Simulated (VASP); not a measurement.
# BiOs (F-43m) in VASP: a series of runs, part 2 of 2

VASP 6.6.1.

## 3. Single point, PBEsol

This run uses another cell than the first one, of 21.56 Å³/atom.

Input file INCAR:

```
SYSTEM = BiOs
PREC = Accurate
ENCUT = 600
EDIFF = 1E-6
ISMEAR = 0
SIGMA = 0.05
LREAL = .FALSE.
LASPH = .TRUE.
NELM = 120
ALGO = Normal
ISIF = 2
LWAVE = .FALSE.
LCHARG = .FALSE.
GGA = PS
NBANDS = 18
GGA_COMPAT = .FALSE.
```

Input file KPOINTS:

```
regular mesh
0
G
  10 10 10
  0 0 0
```

Input file POSCAR:

```
BiOs
1.0
    0.0000000000      2.7832331309      2.7832331309
    2.7832331309      0.0000000000      2.7832331309
    2.7832331309      2.7832331309      0.0000000000
Os Bi
1 1
Direct
    0.0000000000      0.0000000000      0.0000000000
    0.2500000000      0.2500000000      0.2500000000
```

Potentials or basis: VASP PAW PBE potentials, release 64 (Os, Bi_d).

Command:

```
cat potpaw_PBE.64/Os/POTCAR potpaw_PBE.64/Bi_d/POTCAR > POTCAR
mpirun -np 1 vasp_std > vasp.out
```

OUTCAR:

```text
SYSTEM = BiOs
   PREC = Accurate
   ENCUT = 600
   EDIFF = 1E-6
   ISMEAR = 0
   LREAL = .FALSE.
   LASPH = .TRUE.
   NELM = 120
   ISIF = 2
   GGA = PS

 ion  position               nearest neighbor table
   1  0.000  0.000  0.000-   2 2.41   2 2.41   2 2.41   2 2.41
   2  0.250  0.250  0.250-   1 2.41   1 2.41   1 2.41   1 2.41

  LATTYP: Found a face centered cubic cell.
 ALAT       =     5.5664662618

  Lattice vectors:

 A1 = (   0.0000000000,   2.7832331309,   2.7832331309)
 A2 = (   2.7832331309,   0.0000000000,   2.7832331309)
 A3 = (   2.7832331309,   2.7832331309,   0.0000000000)

Analysis of symmetry for initial positions (statically):
=====================================================================
 Subroutine PRICEL returns:
 Original cell was already a primitive cell.

 Routine SETGRP: Setting up the symmetry group for a
 face centered cubic supercell.

 Subroutine GETGRP returns: Found 24 space group operations
 (whereof 24 operations were pure point group operations)
 out of a pool of 48 trial point group operations.

The static configuration has the point symmetry T_d .

Analysis of symmetry for dynamics (positions and initial velocities):
=====================================================================
 Subroutine PRICEL returns:
 Original cell was already a primitive cell.

 Routine SETGRP: Setting up the symmetry group for a
 face centered cubic supercell.

 Subroutine GETGRP returns: Found 24 space group operations
 (whereof 24 operations were pure point group operations)
 out of a pool of 48 trial point group operations.

The dynamic configuration has the point symmetry T_d .

 Subroutine INISYM returns: Found 24 space group operations
 (whereof 24 operations are pure point group operations),
 and found     1 'primitive' translations

----------------------------------------------------------------------------------------

                                     Primitive cell

  volume of cell :      43.1200

[... 107 lines left out ...]
     AMIX     =   0.40;   BMIX     =  1.00
     AMIX_MAG =   1.60;   BMIX_MAG =  1.00
  volume/ion in A,a.u.               =      21.56       145.49
  Fermi-wavevector in a.u.,A,eV,Ry     =   1.327673  2.508939 23.983209  1.762716
  Thomas-Fermi vector in A             =   2.456968
   LORBIT       =      0    0 simple, 1 ext, 2 COOP (PROOUT), +10 PAW based schemes
   GGA     = PS    functional components
   LHFCALC =     F    Hartree Fock is set to
   AEXX    =    0.0000 exact exchange contribution
   IVDW    =     0    specifies the selected vdW correction
   LEPSILON=     F    determine dielectric tensor
   LRPA    =     F    only Hartree local field effects (RPA)
 non-spin polarized calculation
 Gauss-broadening in eV      SIGMA  =   0.05
  energy-cutoff  :      600.00
  volume of cell :       43.12
 maximum number of plane-waves:      1459
   NGX = 15   NGY = 15   NGZ = 15

 number of electron      22.9999998 magnetization

 Free energy of the ion-electron system (eV)
  ---------------------------------------------------
  ext. energy  EPLUGINS =         0.00000000
  ---------------------------------------------------
  free energy    TOTEN  =       -11.89282220 eV

  energy without entropy =      -11.88995312  energy(sigma->0) =      -11.89138766

 E-fermi :   7.7942     XC(G=0): -11.6095

 val. band max:        7.7810878054   @ k =  -0.4000   0.3000   0.0000
 cond. band min:       7.8164923346   @ k =  -0.3000   0.3000   0.1000
 fundamental gap:      0.0354045292
 Fermi energy:         7.7942374306

 k-point     1 :       0.0000    0.0000    0.0000
  band No.  band energies     occupation
      1     -14.6702      2.00000
      2     -14.6702      2.00000
      3     -14.6702      2.00000
      4     -14.5991      2.00000
      5     -14.5991      2.00000
      6      -5.5409      2.00000
[... 481 lines left out ...]
      5     -14.5560      2.00000
      6      -3.8582      2.00000
[... 10 lines left out ...]
     17      20.1810      0.00000
     18      20.7067      0.00000

 [... further k-points ...]

------------------------ aborting loop because EDIFF is reached ----------------------------------------

  FORCE on cell =-STRESS in cart. coord.  units (eV):
  Direction    XX          YY          ZZ          XY          YZ          ZX
  --------------------------------------------------------------------------------------
  -------------------------------------------------------------------------------------
  Total       12.8001799     12.8001799     12.8001799      0.0000000     -0.0000000      0.0000000
  in kB      475.6066344    475.6066344    475.6066344      0.0000000     -0.0000000      0.0000000
  external PRESSURE =     475.6066344 kB  Pullay stress =       0.0000000 kB

 VOLUME and BASIS-vectors are now :
 -----------------------------------------------------------------------------
  energy-cutoff  :      600.00
  volume of cell :       43.12
      direct lattice vectors                 reciprocal lattice vectors
     0.000000000  2.783233131  2.783233131    -0.179647186  0.179647186  0.179647186
     2.783233131  0.000000000  2.783233131     0.179647186 -0.179647186  0.179647186
     2.783233131  2.783233131  0.000000000     0.179647186  0.179647186 -0.179647186

 POSITION                                       TOTAL-FORCE (eV/Angst)
 -----------------------------------------------------------------------------------
      0.00000      0.00000      0.00000        -0.000000     -0.000000     -0.000000
      1.39162      1.39162      1.39162         0.000000      0.000000      0.000000
 -----------------------------------------------------------------------------------
    total drift:                                0.000000      0.000000      0.000000

  FREE ENERGIE OF THE ION-ELECTRON SYSTEM (eV)
  ---------------------------------------------------
  free  energy   TOTEN  =       -11.8928222031 eV

  energy  without entropy=      -11.8899531193  energy(sigma->0) =      -11.89138766
```

OSZICAR:

```text
N       E                     dE             d eps       ncg     rms          rms(c)
DAV:   1     0.223872694220E+03    0.22387E+03   -0.12908E+04  1700   0.165E+03
DAV:   2     0.658753591039E+01   -0.21729E+03   -0.21043E+03  1708   0.444E+02
DAV:   3    -0.116296838602E+02   -0.18217E+02   -0.17724E+02  1982   0.130E+02
DAV:   4    -0.121121585702E+02   -0.48247E+00   -0.48198E+00  2192   0.214E+01
DAV:   5    -0.121233795016E+02   -0.11221E-01   -0.11220E-01  2214   0.313E+00    0.147E+01
DAV:   6    -0.119701723984E+02    0.15321E+00   -0.48636E-02  2590   0.274E+00    0.914E+00
DAV:   7    -0.118931986523E+02    0.76974E-01   -0.72763E-02  2468   0.265E+00    0.431E-01
DAV:   8    -0.118928502735E+02    0.34838E-03   -0.39658E-03  1906   0.685E-01    0.128E-01
DAV:   9    -0.118928156976E+02    0.34576E-04   -0.35401E-04  2280   0.226E-01    0.610E-02
DAV:  10    -0.118928218390E+02   -0.61413E-05   -0.17090E-05  1906   0.401E-02    0.160E-02
DAV:  11    -0.118928222031E+02   -0.36414E-06   -0.20561E-06  1924   0.153E-02
   1 F= -.11892822E+02 E0= -.11891388E+02  d E =-.286908E-02
```

It took 26 s on 1 thread of Intel Xeon 8481C, shared host; peak memory 0.2 GiB.

What came out:

| Property | Result |
| --- | --- |
| Free energy | -11.8928 eV |
| Pressure | 47.6 GPa |
| Band gap on the k mesh | zero (an odd number of electrons rules out a gap without spin polarisation) |

Caveat: the cell stands under pressure; the PAW data sets were made with another functional, which shifts forces and pressure a little; spin-orbit coupling is left out, which moves the levels of the heavy elements.

## 4. Single point, PBEsol (24.15 Å³/atom)

This run uses another cell than the first one, of 24.15 Å³/atom.

Input file INCAR:

```
  PREC = Accurate
  ENCUT = 600
  EDIFF = 1E-6
  ISMEAR = 0
  SIGMA = 0.05
  LREAL = False
  LASPH = True
  NELM = 120
  ALGO = Normal
  ISIF = 2
  LWAVE = False
  LCHARG = True
  GGA = PS
  LELF = True
  LVHAR = True
  NBANDS = 18
  GGA_COMPAT = False
```

Input file KPOINTS:

```
Automatic mesh
0
Gamma
  10 10 10
```

Input file POSCAR:

```
BiOs
1.0
    0.0000000000      2.8903843233      2.8903843233
    2.8903843233      0.0000000000      2.8903843233
    2.8903843233      2.8903843233      0.0000000000
Os Bi
1 1
Direct
    0.0000000000      0.0000000000      0.0000000000
    0.2500000000      0.2500000000      0.2500000000
```

Command:

```
cat potpaw_PBE.64/Os/POTCAR potpaw_PBE.64/Bi_d/POTCAR > POTCAR
mpirun -np 1 vasp_std > vasp.out
```

Wall time 73 s (1 thread of Intel Xeon 8481C, shared host); peak memory 0.23 GiB.

It converged, with:

```
Free energy            : -12.9427 eV
Pressure               : 20.0 GPa
Band gap on the k mesh : zero (an odd number of electrons rules out a gap without spin polarisation)
```

Levels at points of the mesh, in eV from the Fermi level:
```csv
k point,band 9,band 10,band 11,band 12,band 13,band 14
"(0.00, 0.00, 0.00)",-3.35,-0.78,-0.78,3.57,7.02,7.02
"(0.50, 0.00, 0.00)",-2.97,-0.67,-0.67,-0.53,3.77,3.77
"(0.50, 0.50, 0.00)",-1.80,-1.39,-0.71,-0.36,0.64,0.64
```

Caveat: the cell stands under pressure; the PAW data sets were made with another functional, which shifts forces and pressure a little; spin-orbit coupling is left out, which moves the levels of the heavy elements.

## 5. The runs side by side

```tsv
cell	gap on the mesh (eV)	pressure (GPa)
a = 4.278 Å, angles 60.0°, 2 atoms	none	0.2
a = 3.936 Å, angles 60.0°, 2 atoms	none	47.6
a = 4.088 Å, angles 60.0°, 2 atoms	none	20.0
```

Alike in all rows: task single point; level PBEsol; potentials or basis VASP PAW PBE potentials, release 64 (Os, Bi_d); no spin polarisation; k mesh 10 × 10 × 10; cutoff (eV) 600; smearing gaussian 0.05 eV.

Caveats: the PAW data sets were made with another functional, which shifts forces and pressure a little; spin-orbit coupling is left out, which moves the levels of the heavy elements; the cell stands under pressure (at least some runs).

Absolute energies hang on the potentials; compare differences alone.

The gap in the log of VASP goes by the Fermi energy; the results here count the filled bands.